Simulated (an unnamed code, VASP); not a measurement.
# YNb: VASP beside the unnamed code

```
Y Nb
1.0
     0.00000    2.87562    2.87562
     2.87562    0.00000    2.87562
     2.87562    2.87562    0.00000
Y Nb
1 1
Direct
  0.00000 0.00000 0.00000
  0.75000 0.75000 0.75000
```

Alike in both runs: task relaxation of cell and atoms; functional PBE; k mesh 6 × 6 × 6; occupations gaussian, width 0.1 eV; no spin polarisation.

```csv
,VASP,unnamed code
version,VASP 6.6.1,unnamed code
potentials or method,"VASP PAW PBE potentials, release 64 (Y_sv, Nb_sv), cutoff 600 eV","scalar-relativistic, plane waves, PAW"
valence electrons in the cell,24,24
```

VASP gave:

| Item | Value |
| --- | --- |
| gap on the k mesh at the Fermi level, each at its own relaxed structure (eV) | none |
| relaxed volume (Å³/atom) | 31.93 |
| relaxed length of the cell vector where the two differ most in proportion (Å) | 4.487 |

Question: Which values does the unnamed code return?

Answer: gap on the k mesh at the Fermi level, each at its own relaxed structure (eV): none; relaxed volume (Å³/atom): 31.91; relaxed length of the cell vector where the two differ most in proportion (Å): 4.486.

A gap of «none» marks a metal or a gap that the smearing closes.

Noted on VASP's run: the volume moved by over 15 %.

How long it took:

|  | VASP | unnamed code |
| --- | --- | --- |
| wall time | not given | 11 s |
| run on | 1 core | 1 thread |
| processor | Intel Xeon 6975P-C (Granite Rapids) | AMD EPYC 7R43 (Zen 3) |
| launch command | `mpirun -np 1 vasp_std > vasp.out` | `dft run input.yaml --threads 1 --pin off --max-ram 2560MiB --backend cpu --events-out ev --progress --plain --runs-dir out` |

Each time is that of a single run on a shared host, so it is rough. The unnamed code's time covers its whole relaxation, of 5 steps. The unnamed code was a development build.
